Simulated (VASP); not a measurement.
# TiH2 (I4/mmm) in VASP: single point with r2SCAN

Aim: the single point of TiH2 with r2SCAN.

Everything below comes from runs of VASP 6.6.1. Logs are shortened: lines on timing, memory, paths and dates and some standing lists are left out, and cuts for length are marked.

### 1 The cell of the first run

It takes space group I4/mmm (No. 139, tetragonal). Conventional cell: a = 3.193 Å, b = 3.193 Å, c = 4.267 Å, α = 90.00°, β = 90.00°, γ = 90.00°. Within 2.5 Å of Ti (site symmetry 4/mmm) lie 8 H at 1.92 Å. Within 2.5 Å of H (site symmetry -4m2) lie 4 Ti at 1.92 Å and 6 H at 2.13 to 2.26 Å.

### 2 Single point, r2SCAN

POSCAR reads:

```
TiH2
1.0
   -1.5965000000      1.5965000000      2.1335000000
    1.5965000000     -1.5965000000      2.1335000000
    1.5965000000      1.5965000000     -2.1335000000
Ti H
1 2
Direct
    0.0000000000      0.0000000000      0.0000000000
    0.7500000000      0.2500000000      0.5000000000
    0.2500000000      0.7500000000      0.5000000000
```

INCAR.step1 reads:

```
PREC     = Accurate       # precision mode
ENCUT    = 550            # plane-wave cutoff, eV
ISMEAR   = 0              # smearing method
SIGMA    = 0.1            # smearing width, eV
LREAL    = F              # projectors in reciprocal space
LASPH    = T              # aspherical terms in the spheres
NELM     = 120            # most SCF steps
NBANDS   = 14             # bands
GGA      = PE             # functional
ALGO     = Normal         # electronic algorithm
EDIFF    = 1E-5           # SCF threshold, eV
LWAVE    = T              # write WAVECAR
LCHARG   = F              # write CHGCAR
GGA_COMPAT= F
```

INCAR.step2 reads:

```
PREC     = Accurate       # precision mode
ENCUT    = 550            # plane-wave cutoff, eV
EDIFF    = 1E-6           # SCF threshold, eV
ISMEAR   = 0              # smearing method
SIGMA    = 0.1            # smearing width, eV
LREAL    = F              # projectors in reciprocal space
LASPH    = T              # aspherical terms in the spheres
NELM     = 120            # most SCF steps
ALGO     = Normal         # electronic algorithm
ISIF     = 2              # what is computed and relaxed
LWAVE    = F              # write WAVECAR
LCHARG   = F              # write CHGCAR
METAGGA  = R2SCAN         # meta-GGA
LMIXTAU  = T            
NBANDS   = 14             # bands
ISTART   = 1            
GGA_COMPAT= F
```

KPOINTS reads:

```
Automatic mesh
0
Gamma
  8 8 8
```

Potentials or basis: VASP PAW PBE potentials, release 64 (Ti_sv, H).

Launch:

```console
$ cat potpaw_PBE.64/Ti_sv/POTCAR potpaw_PBE.64/H/POTCAR > POTCAR
$ cp INCAR.step1 INCAR
$ mpirun -np 1 vasp_std > vasp.out
$ cp INCAR.step2 INCAR
$ mpirun -np 1 vasp_std > vasp.out
```

OUTCAR:

```text
PREC = Accurate
   ENCUT = 550
   EDIFF = 1E-6
   ISMEAR = 0
   LREAL = F
   LASPH = T
   NELM = 120
   ISIF = 2
   METAGGA = R2SCAN
   ISTART = 1

 ion  position               nearest neighbor table
   1  0.000  0.000  0.000-
   2  0.750  0.250  0.500-
   3  0.250  0.750  0.500-

  LATTYP: Found a body centered tetragonal cell.
 ALAT       =     3.1930000000
 C/A-ratio  =     1.3363607892

  Lattice vectors:

 A1 = (  -1.5965000000,   1.5965000000,   2.1335000000)
 A2 = (   1.5965000000,  -1.5965000000,   2.1335000000)
 A3 = (   1.5965000000,   1.5965000000,  -2.1335000000)

Analysis of symmetry for initial positions (statically):
=====================================================================
 Subroutine PRICEL returns:
 Original cell was already a primitive cell.

 Routine SETGRP: Setting up the symmetry group for a
 body centered tetragonal supercell.

 Subroutine GETGRP returns: Found 16 space group operations
 (whereof 16 operations were pure point group operations)
 out of a pool of 16 trial point group operations.

The static configuration has the point symmetry D_4h.

Analysis of symmetry for dynamics (positions and initial velocities):
=====================================================================
 Subroutine PRICEL returns:
 Original cell was already a primitive cell.

 Routine SETGRP: Setting up the symmetry group for a
 body centered tetragonal supercell.

 Subroutine GETGRP returns: Found 16 space group operations
 (whereof 16 operations were pure point group operations)
 out of a pool of 16 trial point group operations.

The dynamic configuration has the point symmetry D_4h.

 Subroutine INISYM returns: Found 16 space group operations
 (whereof 16 operations are pure point group operations),
 and found     1 'primitive' translations

----------------------------------------------------------------------------------------

                                     Primitive cell

  volume of cell :      21.7516

  direct lattice vectors                    reciprocal lattice vectors
    -1.596500000  1.596500000  2.133500000     0.000000000  0.313185092  0.234356691
     1.596500000 -1.596500000  2.133500000     0.313185092  0.000000000  0.234356691
     1.596500000  1.596500000 -2.133500000     0.313185092  0.313185092  0.000000000

  length of vectors
     3.106355863  3.106355863  3.106355863     0.391162320  0.391162320  0.442910605

  position of ions in fractional coordinates (direct lattice)
     0.000000000  0.000000000  0.000000000
     0.750000000  0.250000000  0.500000000
     0.250000000  0.750000000  0.500000000

  ion indices of the primitive-cell ions
   primitive index   ion index
                 1           1
                 2           2
                 3           3

----------------------------------------------------------------------------------------

 KPOINTS: Automatic mesh

Automatic generation of k-mesh.
 Grid dimensions read from file:
 generate k-points for:    8    8    8

 Generating k-lattice:

  Cartesian coordinates                     Fractional coordinates (reciprocal lattice)
     0.000000000  0.039148137  0.029294586     0.125000000  0.000000000  0.000000000
     0.039148137  0.000000000  0.029294586     0.000000000  0.125000000  0.000000000
     0.039148137  0.039148137  0.000000000     0.000000000  0.000000000  0.125000000

  Length of vectors
     0.048895290  0.048895290  0.055363826

  Shift w.r.t. Gamma in fractional coordinates (k-lattice)
     0.000000000  0.000000000  0.000000000

 Subroutine IBZKPT returns following result:
 ===========================================

 Found     59 irreducible k-points:

 Following reciprocal coordinates:
            Coordinates               Weight
  0.000000  0.000000  0.000000      1.000000
  0.125000  0.000000  0.000000      8.000000
  0.250000  0.000000  0.000000      8.000000
  0.375000  0.000000  0.000000      8.000000
  0.500000  0.000000  0.000000      4.000000
  0.125000  0.125000  0.000000      8.000000
[... 16 lines left out ...]
  0.250000  0.125000  0.125000     16.000000
  0.375000  0.125000  0.125000      8.000000
 [... further k-points ...]
   k-points           NKPTS =     59   k-points in BZ     NKDIM =     59   number of bands    NBANDS=     14
   number of dos      NEDOS =    301   number of ions     NIONS =      3
   total plane-waves  NPLWV =  13824
   dimension x,y,z NGX =    24 NGY =   24 NGZ =   24
   dimension x,y,z NGXF=    48 NGYF=   48 NGZF=   48
   ions per type =               1   2
   NGX,Y,Z   is equivalent  to a cutoff of  12.84, 12.84, 12.84 a.u.
   NGXF,Y,Z  is equivalent  to a cutoff of  25.69, 25.69, 25.69 a.u.
 SYSTEM =  unknown system
   PREC   = accura    normal or accurate (medium, high low for compatibility)
   ISTART =      1    job   : 0-new  1-cont  2-samecut
   ICHARG =      0    charge: 1-file 2-atom 10-const
   ISPIN  =      1    spin polarized calculation?
   LNONCOLLINEAR =      F non collinear calculations
   LSORBIT =      F    spin-orbit coupling
   LASPH  =      T    aspherical Exc in radial PAW
   ENCUT  =  550.0 eV  40.42 Ry    6.36 a.u.   5.94  5.94  5.94*2*pi/ulx,y,z
   NELM   =    120;   NELMIN=  2; NELMDL=  0     # of ELM steps
   EDIFF  = 0.1E-05   stopping-criterion for ELM
   LREAL  =      F    real-space projection
   EDIFFG = 0.1E-04   stopping-criterion for IOM
   NSW    =      0    number of steps for IOM
   IBRION =     -1    ionic relax: 0-MD 1-quasi-New 2-CG
   NFREE  =      0    steps in history (QN), initial steepest desc. (CG)
   ISIF   =      2    stress and relaxation
   ISYM   =      2    0-nonsym 1-usesym 2-fastsym
   POTIM  = 0.5000    time-step for ionic-motion
   TEBEG  =    0.0;   TEEND  =   0.0 temperature during run
   PSTRESS=    0.0 pullay stress
   NELECT =      14.0000    total number of electrons
   NUPDOWN=      -1.0000    fix difference up-down
   EMIN   =  10.00;   EMAX   =-10.00  energy-range for DOS
   EFERMI =   0.00;   METHOD = LEGACY
   ISMEAR =     0;   SIGMA  =   0.10  broadening in eV -4-tet -1-fermi 0-gaus
   EFERMI_NEDOS =   21; number of points for ismear=-14 and -15
   IALGO  =     38    algorithm
   IMIX   =      4    mixing-type and parameters
     AMIX     =   0.40;   BMIX     =  1.00
     AMIX_MAG =   1.60;   BMIX_MAG =  1.00
  volume/ion in A,a.u.               =       7.25        48.93
  Fermi-wavevector in a.u.,A,eV,Ry     =   1.413472  2.671076 27.183139  1.997904
  Thomas-Fermi vector in A             =   2.535114
   LORBIT       =      0    0 simple, 1 ext, 2 COOP (PROOUT), +10 PAW based schemes
   METAGGA = R2SCAN    functional components
   LHFCALC =     F    Hartree Fock is set to
   AEXX    =    0.0000 exact exchange contribution
   IVDW    =     0    specifies the selected vdW correction
   LEPSILON=     F    determine dielectric tensor
   LRPA    =     F    only Hartree local field effects (RPA)
 non-spin polarized calculation
 Gauss-broadening in eV      SIGMA  =   0.10
  energy-cutoff  :      550.00
  volume of cell :       21.75
 maximum number of plane-waves:       650
   NGX = 11   NGY = 11   NGZ = 11

 number of electron      14.0000000 magnetization

 Free energy of the ion-electron system (eV)
  ---------------------------------------------------
  ext. energy  EPLUGINS =         0.00000000
  ---------------------------------------------------
  free energy    TOTEN  =       -21.49025839 eV

  energy without entropy =      -21.48346690  energy(sigma->0) =      -21.48686264

 E-fermi :   7.8779     XC(G=0): -12.3390

 val. band max:        7.8675332110   @ k =  -0.2500   0.1250   0.0000
 cond. band min:       7.8999476191   @ k =   0.0000   0.0000   0.0000
 fundamental gap:      0.0324144081
 Fermi energy:         7.8778653794

 k-point     1 :       0.0000    0.0000    0.0000
  band No.  band energies     occupation
      1     -51.8489      2.00000
      2     -26.8805      2.00000
      3     -26.8805      2.00000
      4     -26.8689      2.00000
      5      -3.3212      2.00000
      6       7.5126      2.00000
      7       7.5126      2.00000
      8       7.8999      0.75482
      9       8.0771      0.00484
     10       9.1735      0.00000
     11       9.6559      0.00000
     12      22.6231      0.00000
     13      24.1533      0.00000
     14      24.1533      0.00000

 k-point     2 :       0.1250    0.0000    0.0000
  band No.  band energies     occupation
      1     -51.8404      2.00000
      2     -26.9376      2.00000
      3     -26.8900      2.00000
      4     -26.8780      2.00000
      5      -2.9300      2.00000
      6       5.5611      2.00000
      7       7.6514      1.99864
      8       7.9136      0.61371
      9       9.1197      0.00000
     10       9.5502      0.00000
     11      10.4108      0.00000
     12      20.2185      0.00000
     13      23.8203      0.00000
     14      24.2069      0.00000

 k-point     3 :       0.2500    0.0000    0.0000
  band No.  band energies     occupation
      1     -51.8197      2.00000
      2     -27.0817      2.00000
      3     -26.9128      2.00000
      4     -26.8911      2.00000
      5      -1.8811      2.00000
      6       3.7897      2.00000
      7       7.7584      1.90894
      8       8.1467      0.00014
      9       9.3130      0.00000
     10       9.5217      0.00000
     11      12.5058      0.00000
     12      17.4979      0.00000
     13      21.6208      0.00000
     14      23.8288      0.00000
[... 324 lines left out ...]
 k-point    23 :       0.2500    0.1250    0.1250
  band No.  band energies     occupation
      1     -51.7893      2.00000
      2     -27.1950      2.00000
      3     -27.0154      2.00000
      4     -26.9378      2.00000
      5       0.1952      2.00000
      6       2.2325      2.00000
      7       6.6978      2.00000
      8       8.7262      0.00000
      9       9.5831      0.00000
     10      10.6929      0.00000
     11      13.2467      0.00000
     12      16.1406      0.00000
     13      17.0099      0.00000
     14      21.0392      0.00000

 k-point    24 :       0.3750    0.1250    0.1250
  band No.  band energies     occupation
      1     -51.7826      2.00000
      2     -27.2213      2.00000
      3     -27.0376      2.00000
      4     -26.9467      2.00000
      5       0.8309      2.00000
      6       1.9315      2.00000
      7       6.4774      2.00000
      8       8.6202      0.00000
      9      10.0429      0.00000
     10      10.9614      0.00000
     11      12.5118      0.00000
     12      15.9078      0.00000
     13      16.4627      0.00000
     14      21.5581      0.00000

 [... further k-points ...]

------------------------ aborting loop because EDIFF is reached ----------------------------------------

  FORCE on cell =-STRESS in cart. coord.  units (eV):
  Direction    XX          YY          ZZ          XY          YZ          ZX
  --------------------------------------------------------------------------------------
  -------------------------------------------------------------------------------------
  Total       -0.2635447     -0.2635447     -0.4094057      0.0000000     -0.0000000      0.0000000
  in kB      -19.4121818    -19.4121818    -30.1560195      0.0000000     -0.0000000      0.0000000
  external PRESSURE =     -22.9934610 kB  Pullay stress =       0.0000000 kB

 VOLUME and BASIS-vectors are now :
 -----------------------------------------------------------------------------
  energy-cutoff  :      550.00
  volume of cell :       21.75
      direct lattice vectors                 reciprocal lattice vectors
    -1.596500000  1.596500000  2.133500000     0.000000000  0.313185092  0.234356691
     1.596500000 -1.596500000  2.133500000     0.313185092  0.000000000  0.234356691
     1.596500000  1.596500000 -2.133500000     0.313185092  0.313185092  0.000000000

 POSITION                                       TOTAL-FORCE (eV/Angst)
 -----------------------------------------------------------------------------------
      0.00000      0.00000      0.00000         0.000000     -0.000000      0.000000
     -0.00000      1.59650      1.06675         0.000000     -0.000000     -0.000000
      1.59650     -0.00000      1.06675        -0.000000      0.000000      0.000000
 -----------------------------------------------------------------------------------
    total drift:                                0.000000      0.000000      0.000000

  FREE ENERGIE OF THE ION-ELECTRON SYSTEM (eV)
  ---------------------------------------------------
  free  energy   TOTEN  =       -21.4902583924 eV

  energy  without entropy=      -21.4834668952  energy(sigma->0) =      -21.48686264
```

Wall time 73 s (1 thread of AMD EPYC 7R13 (Zen 3), shared host); peak memory 0.12 GiB.

Results:

| Item | Value |
| --- | --- |
| Free energy | -21.4903 eV |
| Pressure | -2.3 GPa |
| Band gap on the k mesh | zero (bands 7 and 8 overlap by 0.32 eV) |

Caveat: the PAW data sets were made with another functional, which shifts forces and pressure a little.

The gap in the log of VASP goes by the Fermi energy; the results here count the filled bands.